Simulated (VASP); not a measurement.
# Cr (Fm-3m) in VASP: further runs

Runs on Cr. Level: PBEsol. Tasks: single point, relaxation of cell and atoms.

All numbers are computed with VASP 6.6.1; they aren't measurements. Logs are shortened: lines on timing, memory, paths and dates and some standing lists are left out, and cuts for length are marked.

### Step 1. The cell of the first run

Symmetry: Fm-3m, No. 225, cubic system. Conventional cell: a = 3.578 Å, b = 3.578 Å, c = 3.578 Å, α = 90.00°, β = 90.00°, γ = 90.00°. Cr (site symmetry m-3m) has 12 Cr at 2.53 Å within 3.3 Å.

### Step 2. Single point, PBEsol

INCAR

```
SYSTEM = Cr
PREC = Accurate ; ENCUT = 520
EDIFF = 1E-6 ; ISMEAR = 0
SIGMA = 0.1 ; LREAL = .FALSE.
LASPH = .TRUE. ; NELM = 60
ALGO = Fast ; ISIF = 2
LWAVE = .FALSE. ; LCHARG = .FALSE.
GGA = PS ; NBANDS = 12
```

KPOINTS

```
Automatic mesh
0
G
  20 20 20
  0 0 0
```

POSCAR

```
Cr
1.0
    0.0000000000      1.7890535127      1.7890535127
    1.7890535127      0.0000000000      1.7890535127
    1.7890535127      1.7890535127      0.0000000000
Cr
1
Direct
    0.0000000000      0.0000000000      0.0000000000
```

Potentials or basis: VASP PAW PBE potentials, release 64 (Cr_pv).

Launch:

```
$ cat potpaw_PBE.64/Cr_pv/POTCAR > POTCAR
$ mpirun -np 1 vasp_std > vasp.out
```

OUTCAR:

```text
SYSTEM = Cr
   PREC = Accurate
   ENCUT = 520
   EDIFF = 1E-6
   ISMEAR = 0
   LREAL = .FALSE.
   LASPH = .TRUE.
   NELM = 60
   ISIF = 2
   GGA = PS

 ion  position               nearest neighbor table
   1  0.000  0.000  0.000-

  LATTYP: Found a face centered cubic cell.
 ALAT       =     3.5781070254

  Lattice vectors:

 A1 = (   0.0000000000,   1.7890535127,   1.7890535127)
 A2 = (   1.7890535127,   0.0000000000,   1.7890535127)
 A3 = (   1.7890535127,   1.7890535127,   0.0000000000)

Analysis of symmetry for initial positions (statically):
=====================================================================
 Subroutine PRICEL returns:
 Original cell was already a primitive cell.

 Routine SETGRP: Setting up the symmetry group for a
 face centered cubic supercell.

 Subroutine GETGRP returns: Found 48 space group operations
 (whereof 48 operations were pure point group operations)
 out of a pool of 48 trial point group operations.

The static configuration has the point symmetry O_h .

Analysis of symmetry for dynamics (positions and initial velocities):
=====================================================================
 Subroutine PRICEL returns:
 Original cell was already a primitive cell.

 Routine SETGRP: Setting up the symmetry group for a
 face centered cubic supercell.

 Subroutine GETGRP returns: Found 48 space group operations
 (whereof 48 operations were pure point group operations)
 out of a pool of 48 trial point group operations.

The dynamic configuration has the point symmetry O_h .

 Subroutine INISYM returns: Found 48 space group operations
 (whereof 48 operations are pure point group operations),
 and found     1 'primitive' translations

----------------------------------------------------------------------------------------

                                     Primitive cell

  volume of cell :      11.4525

  direct lattice vectors                    reciprocal lattice vectors
     0.000000000  1.789053513  1.789053513    -0.279477386  0.279477386  0.279477386
     1.789053513  0.000000000  1.789053513     0.279477386 -0.279477386  0.279477386
     1.789053513  1.789053513  0.000000000     0.279477386  0.279477386 -0.279477386

  length of vectors
     2.530103741  2.530103741  2.530103741     0.484069033  0.484069033  0.484069033

  position of ions in fractional coordinates (direct lattice)
     0.000000000  0.000000000  0.000000000

  ion indices of the primitive-cell ions
   primitive index   ion index
                 1           1

----------------------------------------------------------------------------------------

 KPOINTS: Automatic mesh

Automatic generation of k-mesh.
 Grid dimensions read from file:
 generate k-points for:   20   20   20

 Generating k-lattice:

  Cartesian coordinates                     Fractional coordinates (reciprocal lattice)
    -0.013973869  0.013973869  0.013973869     0.050000000  0.000000000  0.000000000
     0.013973869 -0.013973869  0.013973869     0.000000000  0.050000000  0.000000000
     0.013973869  0.013973869 -0.013973869     0.000000000  0.000000000  0.050000000

  Length of vectors
     0.024203452  0.024203452  0.024203452

  Shift w.r.t. Gamma in fractional coordinates (k-lattice)
     0.000000000  0.000000000  0.000000000

 Subroutine IBZKPT returns following result:
 ===========================================

 Found    256 irreducible k-points:

 Following reciprocal coordinates:
            Coordinates               Weight
  0.000000  0.000000  0.000000      1.000000
  0.050000  0.000000  0.000000      8.000000
  0.100000  0.000000  0.000000      8.000000
  0.150000  0.000000  0.000000      8.000000
  0.200000  0.000000  0.000000      8.000000
  0.250000  0.000000  0.000000      8.000000
[... 16 lines left out ...]
 -0.400000  0.050000  0.000000     24.000000
 -0.350000  0.050000  0.000000     24.000000
 [... further k-points ...]
   k-points           NKPTS =    256   k-points in BZ     NKDIM =    256   number of bands    NBANDS=     12
   number of dos      NEDOS =    301   number of ions     NIONS =      1
   total plane-waves  NPLWV =   8000
   dimension x,y,z NGX =    20 NGY =   20 NGZ =   20
   dimension x,y,z NGXF=    40 NGYF=   40 NGZF=   40
   ions per type =               1
   NGX,Y,Z   is equivalent  to a cutoff of  13.14, 13.14, 13.14 a.u.
   NGXF,Y,Z  is equivalent  to a cutoff of  26.28, 26.28, 26.28 a.u.
 SYSTEM =  Cr
   PREC   = accura    normal or accurate (medium, high low for compatibility)
   ISTART =      0    job   : 0-new  1-cont  2-samecut
   ICHARG =      2    charge: 1-file 2-atom 10-const
   ISPIN  =      1    spin polarized calculation?
   LNONCOLLINEAR =      F non collinear calculations
   LSORBIT =      F    spin-orbit coupling
   LASPH  =      T    aspherical Exc in radial PAW
   ENCUT  =  520.0 eV  38.22 Ry    6.18 a.u.   4.70  4.70  4.70*2*pi/ulx,y,z
   NELM   =     60;   NELMIN=  2; NELMDL= -5     # of ELM steps
   EDIFF  = 0.1E-05   stopping-criterion for ELM
   LREAL  =      F    real-space projection
   EDIFFG = 0.1E-04   stopping-criterion for IOM
   NSW    =      0    number of steps for IOM
   IBRION =     -1    ionic relax: 0-MD 1-quasi-New 2-CG
   NFREE  =      0    steps in history (QN), initial steepest desc. (CG)
   ISIF   =      2    stress and relaxation
   ISYM   =      2    0-nonsym 1-usesym 2-fastsym
   POTIM  = 0.5000    time-step for ionic-motion
   TEBEG  =    0.0;   TEEND  =   0.0 temperature during run
   PSTRESS=    0.0 pullay stress
   NELECT =      12.0000    total number of electrons
   NUPDOWN=      -1.0000    fix difference up-down
   EMIN   =  10.00;   EMAX   =-10.00  energy-range for DOS
   EFERMI =   0.00;   METHOD = LEGACY
   ISMEAR =     0;   SIGMA  =   0.10  broadening in eV -4-tet -1-fermi 0-gaus
   EFERMI_NEDOS =   21; number of points for ismear=-14 and -15
   IALGO  =     68    algorithm
   IMIX   =      4    mixing-type and parameters
     AMIX     =   0.40;   BMIX     =  1.00
     AMIX_MAG =   1.60;   BMIX_MAG =  1.00
  volume/ion in A,a.u.               =      11.45        77.29
  Fermi-wavevector in a.u.,A,eV,Ry     =   1.662782  3.142202 37.617975  2.764843
  Thomas-Fermi vector in A             =   2.749613
   LORBIT       =      0    0 simple, 1 ext, 2 COOP (PROOUT), +10 PAW based schemes
   GGA     = PS    functional components
   LHFCALC =     F    Hartree Fock is set to
   AEXX    =    0.0000 exact exchange contribution
   IVDW    =     0    specifies the selected vdW correction
   LEPSILON=     F    determine dielectric tensor
   LRPA    =     F    only Hartree local field effects (RPA)
 non-spin polarized calculation
 RMM-DIIS sequential band-by-band and
 Gauss-broadening in eV      SIGMA  =   0.10
  energy-cutoff  :      520.00
  volume of cell :       11.45
 maximum number of plane-waves:       331
   NGX =  9   NGY =  9   NGZ =  9

 number of electron      12.0000005 magnetization

 Free energy of the ion-electron system (eV)
  ---------------------------------------------------
  ext. energy  EPLUGINS =         0.00000000
  ---------------------------------------------------
  free energy    TOTEN  =        -9.83801900 eV

  energy without entropy =       -9.82959038  energy(sigma->0) =       -9.83380469

 E-fermi :  10.6742     XC(G=0): -13.8695

 val. band max:       10.6639608063   @ k =   0.2000   0.1000   0.0000
 cond. band min:      10.6801605305   @ k =  -0.2500   0.1000   0.0000
 fundamental gap:      0.0161997242
 Fermi energy:        10.6742331114

 k-point     1 :       0.0000    0.0000    0.0000
  band No.  band energies     occupation
      1     -31.4659      2.00000
      2     -31.4659      2.00000
      3     -31.4659      2.00000
      4       3.0381      2.00000
      5      10.2338      2.00000
      6      10.2338      2.00000
      7      10.2338      2.00000
      8      12.0657      0.00000
      9      12.0657      0.00000
     10      18.2325      0.00000
     11      30.7255      0.00000
     12      36.5193      0.00000

 k-point     2 :       0.0500    0.0000    0.0000
  band No.  band energies     occupation
      1     -31.4904      2.00000
      2     -31.4690      2.00000
      3     -31.4690      2.00000
      4       3.1436      2.00000
      5      10.1819      2.00000
      6      10.2699      2.00000
      7      10.2699      2.00000
      8      12.0447      0.00000
      9      12.0447      0.00000
     10      18.2324      0.00000
     11      30.7780      0.00000
     12      35.5858      0.00000

 k-point     3 :       0.1000    0.0000    0.0000
  band No.  band energies     occupation
      1     -31.5611      2.00000
      2     -31.4777      2.00000
      3     -31.4777      2.00000
      4       3.4529      2.00000
      5      10.0393      2.00000
      6      10.3665      1.99999
      7      10.3665      1.99999
      8      11.9956      0.00000
      9      11.9956      0.00000
     10      18.2324      0.00000
     11      30.8342      0.00000
     12      33.8574      0.00000

 k-point     4 :       0.1500    0.0000    0.0000
  band No.  band energies     occupation
      1     -31.6704      2.00000
      2     -31.4914      2.00000
      3     -31.4914      2.00000
      4       3.9438      2.00000
      5       9.8435      2.00000
      6      10.4842      1.99281
      7      10.4842      1.99281
      8      11.9614      0.00000
      9      11.9614      0.00000
     10      18.2323      0.00000
     11      30.4026      0.00000
     12      32.4529      0.00000

 k-point     5 :       0.2000    0.0000    0.0000
  band No.  band energies     occupation
      1     -31.8065      2.00000
      2     -31.5085      2.00000
      3     -31.5085      2.00000
      4       4.5727      2.00000
      5       9.6538      2.00000
      6      10.5562      1.90495
      7      10.5562      1.90495
      8      12.0121      0.00000
      9      12.0121      0.00000
     10      18.2322      0.00000
     11      28.9391      0.00000
     12      31.9150      0.00000

 k-point     6 :       0.2500    0.0000    0.0000
  band No.  band energies     occupation
      1     -31.9554      2.00000
      2     -31.5275      2.00000
      3     -31.5275      2.00000
      4       5.2631      2.00000
      5       9.5547      2.00000
      6      10.5320      1.95579
      7      10.5320      1.95579
      8      12.1963      0.00000
      9      12.1963      0.00000
     10      18.2321      0.00000
     11      27.1018      0.00000
     12      31.5323      0.00000

 k-point     7 :       0.3000    0.0000    0.0000
  band No.  band energies     occupation
      1     -32.1024      2.00000
      2     -31.5463      2.00000
      3     -31.5463      2.00000
      4       5.8915      2.00000
      5       9.6601      2.00000
      6      10.4304      1.99944
      7      10.4304      1.99944
      8      12.4845      0.00000
      9      12.4845      0.00000
     10      18.2319      0.00000
     11      25.2535      0.00000
     12      31.0359      0.00000

 k-point     8 :       0.3500    0.0000    0.0000
  band No.  band energies     occupation
      1     -32.2333      2.00000
      2     -31.5633      2.00000
      3     -31.5633      2.00000
      4       6.3242      2.00000
      5      10.0650      2.00000
      6      10.3028      2.00000
      7      10.3028      2.00000
      8      12.8054      0.00000
      9      12.8054      0.00000
     10      18.2316      0.00000
     11      23.5123      0.00000
     12      30.5103      0.00000
[... 166 lines left out ...]
 k-point    20 :       0.4500    0.0500    0.0000
  band No.  band energies     occupation
      1     -32.3775      2.00000
      2     -31.5938      2.00000
      3     -31.5928      2.00000
      4       6.6665      2.00000
      5      10.0195      2.00000
      6      10.2021      2.00000
      7      10.9408      0.00016
      8      13.3137      0.00000
      9      13.4418      0.00000
     10      18.2304      0.00000
     11      21.2115      0.00000
     12      29.8365      0.00000

 k-point    21 :       0.5000    0.0500    0.0000
  band No.  band energies     occupation
      1     -32.4138      2.00000
      2     -31.6031      2.00000
      3     -31.5936      2.00000
      4       6.6950      2.00000
      5       9.9836      2.00000
      6      10.1501      2.00000
      7      11.3006      0.00000
      8      13.3612      0.00000
      9      13.6895      0.00000
     10      18.2295      0.00000
     11      20.5282      0.00000
     12      29.6707      0.00000

 k-point    22 :      -0.4500    0.0500    0.0000
  band No.  band energies     occupation
      1     -32.4064      2.00000
      2     -31.6063      2.00000
      3     -31.5884      2.00000
      4       6.6911      2.00000
      5      10.0032      2.00000
      6      10.1501      2.00000
      7      11.2310      0.00000
      8      13.2688      0.00000
      9      13.7078      0.00000
     10      18.2297      0.00000
     11      20.6734      0.00000
     12      29.6946      0.00000

 k-point    23 :      -0.4000    0.0500    0.0000
  band No.  band energies     occupation
      1     -32.3557      2.00000
      2     -31.6032      2.00000
      3     -31.5777      2.00000
      4       6.6458      2.00000
      5      10.0746      2.00000
      6      10.2035      2.00000
      7      10.7666      0.19128
      8      13.0488      0.00000
      9      13.5238      0.00000
     10      18.2307      0.00000
     11      21.5899      0.00000
     12      29.9036      0.00000

 k-point    24 :      -0.3500    0.0500    0.0000
  band No.  band energies     occupation
      1     -32.2662      2.00000
      2     -31.5940      2.00000
      3     -31.5624      2.00000
      4       6.4950      2.00000
      5      10.1007      2.00000
      6      10.2445      2.00000
      7      10.3035      2.00000
      8      12.7360      0.00000
      9      13.2350      0.00000
     10      18.2314      0.00000
     11      23.0078      0.00000
     12      30.2700      0.00000

 [... further k-points ...]
[... 5 lines left out ...]
  --------------------------------------------------------------------------------------
  -------------------------------------------------------------------------------------
  Total       -0.0372120     -0.0372120     -0.0372120      0.0000000      0.0000000      0.0000000
  in kB       -5.2058734     -5.2058734     -5.2058734      0.0000000      0.0000000      0.0000000
  external PRESSURE =      -5.2058734 kB  Pullay stress =       0.0000000 kB

 VOLUME and BASIS-vectors are now :
 -----------------------------------------------------------------------------
  energy-cutoff  :      520.00
  volume of cell :       11.45
      direct lattice vectors                 reciprocal lattice vectors
     0.000000000  1.789053513  1.789053513    -0.279477386  0.279477386  0.279477386
     1.789053513  0.000000000  1.789053513     0.279477386 -0.279477386  0.279477386
     1.789053513  1.789053513  0.000000000     0.279477386  0.279477386 -0.279477386

 POSITION                                       TOTAL-FORCE (eV/Angst)
 -----------------------------------------------------------------------------------
      0.00000      0.00000      0.00000         0.000000     -0.000000      0.000000
 -----------------------------------------------------------------------------------
    total drift:                                0.000000     -0.000000      0.000000

  FREE ENERGIE OF THE ION-ELECTRON SYSTEM (eV)
  ---------------------------------------------------
  free  energy   TOTEN  =        -9.8380189998 eV

  energy  without entropy=       -9.8295903778  energy(sigma->0) =       -9.83380469
```

It took 23 s on 1 thread of Intel Xeon Platinum 8375C at 2.90GHz (Ice Lake), shared host; peak memory 0.15 GiB.

What came out:

```yaml
Free_energy: -9.8380 eV
Pressure: -0.5 GPa
Band_gap_on_the_k_mesh: zero (band 6 reaches 13.31 eV, above the bottom of band 7 at 10.23 eV)
```

Caveat: the PAW data sets were made with another functional, which shifts forces and pressure a little; the run has no spin polarisation. Spin polarisation is off, so any magnetic state and its effect on volume and gap are missing.

### Step 3. Relaxation of cell and atoms, PBEsol

INCAR

```
PREC     = Accurate       # precision mode
ENCUT    = 600            # plane-wave cutoff, eV
EDIFF    = 1E-7           # SCF threshold, eV
ISMEAR   = 0              # smearing method
SIGMA    = 0.1            # smearing width, eV
LREAL    = F              # projectors in reciprocal space
LASPH    = T              # aspherical terms in the spheres
NELM     = 100            # most SCF steps
ALGO     = Fast           # electronic algorithm
ISIF     = 3              # what is computed and relaxed
LWAVE    = F              # write WAVECAR
LCHARG   = F              # write CHGCAR
GGA      = PS             # functional
IBRION   = 2              # ionic algorithm
NSW      = 100            # ionic steps
EDIFFG   = -0.005         # ionic threshold
```

KPOINTS

```
regular mesh
0
Gamma
  20 20 20
```

POSCAR is that of step 2.

Potentials or basis: VASP PAW PBE potentials, release 64 (Cr_pv).

Launch:

```
$ cat potpaw_PBE.64/Cr_pv/POTCAR > POTCAR
$ mpirun -np 1 vasp_std > vasp.out
```

It took 47 s on 1 thread of Intel Xeon Platinum 8375C at 2.90GHz (Ice Lake), shared host; peak memory 0.16 GiB.

Results (log left out):

| Item | Value |
| --- | --- |
| Free energy | -9.8380 eV |
| Relaxed volume | 11.43 Å³/atom |
| Relaxed cell | a = 2.528 Å, b = 2.528 Å, c = 2.528 Å, α = 60.00°, β = 60.00°, γ = 60.00° |
| Space group after relaxing (to 0.05 Å) | Fm-3m (No. 225) |
| Energy gained by relaxing | 0.0 meV/atom |
| Ionic steps | 3 |
| Pressure after relaxing | 0.0 GPa |
| Band gap on the k mesh | zero (band 6 reaches 13.35 eV, above the bottom of band 7 at 10.26 eV) |

Final structure:
```xyz
1
Lattice="0.0000 1.7877 1.7877 1.7877 0.0000 1.7877 1.7877 1.7877 0.0000" Properties=species:S:1:pos:R:3 pbc="T T T"
Cr    0.0000    0.0000    0.0000
```

Levels at points of the mesh, in eV from the Fermi level:
| k point | band 4 | band 5 | band 6 | band 7 | band 8 | band 9 |
| --- | --- | --- | --- | --- | --- | --- |
| (0.00, 0.00, 0.00) | -7.64 | -0.44 | -0.44 | -0.44 | 1.40 | 1.40 |
| (0.50, 0.00, 0.00) | -4.06 | -0.59 | -0.59 | 0.92 | 2.69 | 2.69 |
| (0.50, 0.50, 0.00) | -4.34 | -3.44 | 2.64 | 3.04 | 3.04 | 3.90 |

Caveat: the PAW data sets were made with another functional, which shifts forces and pressure a little; the run has no spin polarisation. Spin polarisation is off, so any magnetic state and its effect on volume and gap are missing.
